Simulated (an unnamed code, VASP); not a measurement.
# Two plane-wave programs on Ti

INCAR

```
ALGO = Fast
EDIFF = 1E-6
ENCUT = 520
GGA = PS
ISIF = 2
ISMEAR = 0
KPAR = 4
LASPH = True
LCHARG = False
LREAL = False
LWAVE = False
NBANDS = 19
NELM = 60
PREC = Accurate
SIGMA = 0.15
```

Contents of KPOINTS:

```
k-points
0
Gamma
  24 24 14
```

File POSCAR:

```
Ti
1.0
    2.9004352003      0.0000000000      0.0000000000
   -1.4502176001      2.5118505655      0.0000000000
    0.0000000000      0.0000000000      4.5909904468
Ti
2
Direct
    0.2564238356      0.6103650068      0.2282182078
    0.6666666667      0.3333333333      0.7500000000
```

Input for the unnamed code:

```yaml
crystal:
  lattice:
    - [2.9004352003, 0.0, 0.0]
    - [-1.4502176001, 2.5118505655, 0.0]
    - [0.0, 0.0, 4.5909904468]
  atoms:
    - { symbol: Ti, position: [0.2564238356, 0.6103650068, 0.2282182078] }
    - { symbol: Ti, position: [0.6666666667, 0.3333333333, 0.75] }
basis:
  ecutwfc: 420
kpoints:
  mp_grid: { grid: [24, 24, 14] }
hamiltonian:
  xc: pbesol
scf:
  occupations: { method: gaussian, width: 0.15 }
output:
  forces: true
  stress: true
  eigenvalues: true
  write_density: true
  write_potential: true
  elf: true
  volumetric_format: npy
```

Alike in both runs: task single point; functional PBEsol; k mesh 24 × 24 × 14; occupations gaussian, width 0.15 eV; no spin polarisation.

|  | VASP | unnamed code |
| --- | --- | --- |
| version | VASP 6.6.1 | unnamed code |
| potentials or method | VASP PAW PBE potentials, release 64 (Ti_sv) | scalar-relativistic, plane waves, PAW |
| plane-wave cutoff (eV) | 520 | 420 |
| valence electrons in the cell | 24 | 24 |

VASP gave:

- gap on the k mesh at the Fermi level (eV): none
- pressure (GPa): -0.1
- traceless stress, the component that is largest in VASP (GPa): -2.22
- rms of the force components (eV/Å): 0.270

**Question.** Estimate the unnamed code's values.

**Answer.** gap on the k mesh at the Fermi level (eV): none; pressure (GPa): 0.2; traceless stress, the component that is largest in VASP (GPa): -2.24; rms of the force components (eV/Å): 0.270.

VASP's potentials were made for PBE, not for PBEsol. Atom by atom the forces differ by 0.001 eV/Å (rms over components). A gap of «none» marks a metal or a gap that the smearing closes.

Time and hardware:

|  | unnamed code | VASP |
| --- | --- | --- |
| wall time | 33 s | not given |
| run on | 2 threads | 4 cores (one MPI rank each) |
| processor | AMD EPYC 9R45 (Zen 5) | virtual AMD Turin |
| launch command | `dft run input.yaml --threads 2 --pin off --max-ram 5120MiB --backend cpu --events-out ev --progress --plain --runs-dir out` | `mpirun -np 4 vasp_std > vasp.out` |

Each run was timed once on a shared host, so it is rough. A run may also have computed things that aren't shown. The unnamed code was a development build.
